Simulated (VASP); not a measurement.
# FeW7Se16 (P1) in VASP: a series of runs, part 2 of 2

VASP 6.6.1.

## Step 3: Single point, PBEsol+U, collinear spin, ferromagnetic start

File INCAR:

```
SYSTEM = FeW7Se16
PREC = Accurate
ENCUT = 520
EDIFF = 1E-6
ISMEAR = 0
SIGMA = 0.05
LREAL = Auto
LASPH = .TRUE.
NELM = 150
ALGO = Normal
ISIF = 2
LWAVE = .FALSE.
LCHARG = .FALSE.
ISPIN = 2
MAGMOM = 3.51 0.04 0.11 0.04 0.01 0.01 0.01 0.01 0 0 0 0 0 0 0 0 0 0 0 0 0 0 0 0
LORBIT = 11
NUPDOWN = 3.6
LMAXMIX = 4
LDAU = .TRUE.
LDAUTYPE = 2
LDAUL = 2 -1 -1
LDAUU = 4 0 0
LDAUJ = 0 0 0
LDAUPRINT = 1
GGA = PS
NBANDS = 123
LUSENCCL = .FALSE.
```

File KPOINTS:

```
Automatic mesh
0
G
  3 3 2
  0 0 0
```

File POSCAR:

```
FeW7Se16
1.0
    6.5799969000      0.0000000000      0.0000000000
   -3.2899985000      5.6984445000      0.0000000000
    0.0000000000      0.0000000000     12.9700000000
Fe W Se
1 7 16
Direct
    0.1683026948      0.3327916302      0.2501753327
    0.1688758545      0.8338503336      0.2501918020
    0.6682524271      0.3333089314      0.2501860420
    0.6681213379      0.8338812837      0.2501731177
    0.3339683662      0.1671108599      0.7501266666
    0.3339672806      0.6671296159      0.7501203965
    0.8339555447      0.1671122047      0.7501248401
    0.8339500301      0.6671631316      0.7501191314
    0.1673033808      0.3337733729      0.6217256492
    0.1673401696      0.8338091441      0.6216110895
    0.6672784919      0.3337530916      0.6216218822
    0.6672394580      0.8338341149      0.6215998098
    0.3347236029      0.1672690906      0.1231548675
    0.3341249235      0.6650793172      0.1233237173
    0.8361944012      0.1674689034      0.1232236373
    0.8350889209      0.6670576443      0.1219498766
    0.1673015730      0.3337766827      0.8785315786
    0.1673289636      0.8337872213      0.8786255124
    0.6672791892      0.3337547785      0.8786170000
    0.6672280280      0.8338081422      0.8786405900
    0.3347058919      0.1673272882      0.3771800573
    0.3342017216      0.6651673491      0.3770546263
    0.8362593728      0.1675014597      0.3771270826
    0.8351040661      0.6670871466      0.3784133800
```

Potentials or basis: VASP PAW PBE potentials, release 64 (Fe, W_sv, Se).

Run with:

```console
$ cat potpaw_PBE.64/Fe/POTCAR potpaw_PBE.64/W_sv/POTCAR potpaw_PBE.64/Se/POTCAR > POTCAR
$ mpirun -np 1 vasp_std > vasp.out
```

Wall time 21 min (1 × NVIDIA H100 80GB with 1 thread of AMD EPYC 7R13 (Zen 3), shared host); peak memory 2.1 GiB.

The run converged. Its results:

```
Free energy                                           : -175.7047 eV
Pressure                                              : 0.5 GPa
Largest force                                         : 0.332 eV/Å
Net moment                                            : 3.60 μB per cell
Site moments                                          : Fe +3.39; W +0.04, +0.07, +0.02, +0.01 (each value once); Se +0.00, -0.00 (each value once) μB
Valence electrons inside the program's atomic spheres : Fe 6.96; W 12.00, 11.99 (each value once); Se 3.89, 3.87 (each value once)
```

Forces in eV/Å, atoms in the order of the input:
```
Fe   0.031 -0.126  0.000
W   -0.332 -0.016 -0.003
W   -0.038  0.257  0.000
W    0.326 -0.059  0.001
W   -0.004  0.000  0.000
W    0.000 -0.009  0.001
W    0.005  0.000  0.000
W    0.001 -0.002  0.000
Se   0.001  0.002 -0.057
Se   0.007  0.005 -0.056
Se   0.002 -0.006 -0.057
Se  -0.003  0.007 -0.056
Se  -0.027  0.011 -0.003
Se  -0.007 -0.063  0.028
Se   0.024  0.017  0.005
Se   0.001  0.004 -0.028
Se   0.003  0.004  0.056
Se   0.009  0.006  0.057
Se   0.005 -0.006  0.059
Se   0.000  0.007  0.056
Se  -0.025  0.012  0.003
Se  -0.003 -0.067 -0.029
Se   0.025  0.018 -0.004
Se  -0.002  0.004  0.028
```

Eigenvalues of the final occupation matrices:
```
    site  spin  trace               eigenvalues
site 1 d     1   4.75  0.94 0.94 0.95 0.96 0.96
site 1 d     2   1.41  0.15 0.21 0.34 0.35 0.35
```

Caveat: the k points lie up to 0.37 Å⁻¹ apart; the PAW data sets were made with another functional, which shifts forces and pressure a little; spin-orbit coupling is left out, which moves the levels of the heavy elements; the total moment is fixed, so each spin has its own Fermi level and the state may be an excited one; a cell with one magnetic atom can't hold antiferromagnetic order, which such compounds often take.

## Step 4: Single point, PBEsol+U, collinear spin, ferromagnetic start

File INCAR:

```
SYSTEM = FeW7Se16
ALGO = Normal
EDIFF = 1E-6
ENCUT = 520
GGA = PS
ISIF = 2
ISMEAR = 0
ISPIN = 2
LASPH = .True.
LCHARG = .False.
LDAU = .True.
LDAUJ = 0 0 0
LDAUL = 2 -1 -1
LDAUPRINT = 1
LDAUTYPE = 2
LDAUU = 4 0 0
LMAXMIX = 4
LORBIT = 11
LREAL = Auto
LUSENCCL = .False.
LWAVE = .False.
MAGMOM = 3.46 0 0 -0.03 0.01 0.01 0.01 0.01 0 0 0 0 -0.03 -0.02 -0.02 -0.01 0 0 0 0 -0.03 -0.02 -0.02 -0.01
NBANDS = 123
NELM = 150
NUPDOWN = 3.0
PREC = Accurate
SIGMA = 0.05
```

File KPOINTS:

```
k-points
0
Gamma
  3 3 2
  0 0 0
```

POSCAR is that of step 3.

Run with:

```console
$ cat potpaw_PBE.64/Fe/POTCAR potpaw_PBE.64/W_sv/POTCAR potpaw_PBE.64/Se/POTCAR > POTCAR
$ mpirun -np 1 vasp_std > vasp.out
```

It took 16 min on 1 × NVIDIA H100 80GB with 1 thread of AMD EPYC 7R13 (Zen 3), shared host; peak memory 2 GiB.

The run converged. Its results:

| Property | Result |
| --- | --- |
| Free energy | -175.8451 eV |
| Pressure | 0.3 GPa |
| Largest force | 0.177 eV/Å |
| Net moment | 3.00 μB per cell |
| Site moments | Fe +3.33; W -0.04, +0.01, +0.02 (each value once); Se +0.00, -0.02, -0.01 (each value once) μB |
| Valence electrons inside the program's atomic spheres | Fe 6.97; W 12.00, 11.99 (each value once); Se 3.89, 3.87 (each value once) |

Forces in eV/Å, atoms in the order of the input:
```
Fe   0.021 -0.043  0.000
W   -0.168 -0.056 -0.003
W   -0.017  0.165  0.000
W    0.160 -0.073  0.001
W    0.000 -0.002  0.000
W    0.000 -0.003  0.001
W    0.001 -0.001  0.000
W    0.001 -0.003  0.000
Se   0.001  0.001 -0.053
Se   0.005  0.003 -0.051
Se   0.002 -0.002 -0.051
Se   0.000  0.004 -0.051
Se  -0.051  0.023 -0.069
Se  -0.006 -0.053 -0.054
Se   0.042  0.026 -0.065
Se   0.001  0.004 -0.022
Se   0.003  0.003  0.052
Se   0.007  0.004  0.052
Se   0.005 -0.002  0.053
Se   0.003  0.004  0.051
Se  -0.049  0.025  0.069
Se  -0.003 -0.056  0.053
Se   0.043  0.027  0.066
Se  -0.002  0.004  0.022
```

Stress tensor (GPa, compression positive):
```
 0.14  0.00 -0.01
 0.00  0.10  0.00
-0.01  0.00  0.71
```

Eigenvalues of the final occupation matrices:
| site | spin | trace | eigenvalues |
| --- | --- | --- | --- |
| site 1 d | 1 | 4.73 | 0.94 0.94 0.95 0.95 0.95 |
| site 1 d | 2 | 1.44 | 0.24 0.25 0.29 0.33 0.33 |

Caveat: the k points lie up to 0.37 Å⁻¹ apart; the PAW data sets were made with another functional, which shifts forces and pressure a little; spin-orbit coupling is left out, which moves the levels of the heavy elements; the total moment is fixed, so each spin has its own Fermi level and the state may be an excited one; a cell with one magnetic atom can't hold antiferromagnetic order, which such compounds often take. The state reached can hang on the start; a lower one may exist.

## Step 5: Summary

```tsv
spin	fixed moment (μB)	pressure (GPa)	moment (μB)	largest force (eV/Å)
collinear, zero start	0.0	-1.0	0.00	0.98
collinear, ferromagnetic start	3.6	0.5	3.60	0.33
collinear, ferromagnetic start	3.0	0.3	3.00	0.18
```

Alike in all rows: task single point; level PBEsol+U; potentials or basis VASP PAW PBE potentials, release 64 (Fe, W_sv, Se); Fe d U = 4.0 eV; cell as given; k mesh 3 × 3 × 2; cutoff (eV) 520; smearing gaussian 0.05 eV.

Caveats: all runs use coarse meshes; the PAW data sets were made with another functional, which shifts forces and pressure a little; spin-orbit coupling is left out, which moves the levels of the heavy elements; the total moment is fixed, so each spin has its own Fermi level and the state may be an excited one (at least some runs); a cell with one magnetic atom can't hold antiferromagnetic order, which such compounds often take (at least some runs); the total moment is fixed, so each spin has its own Fermi level (at least some runs).

Absolute energies hang on the potentials; compare differences alone.
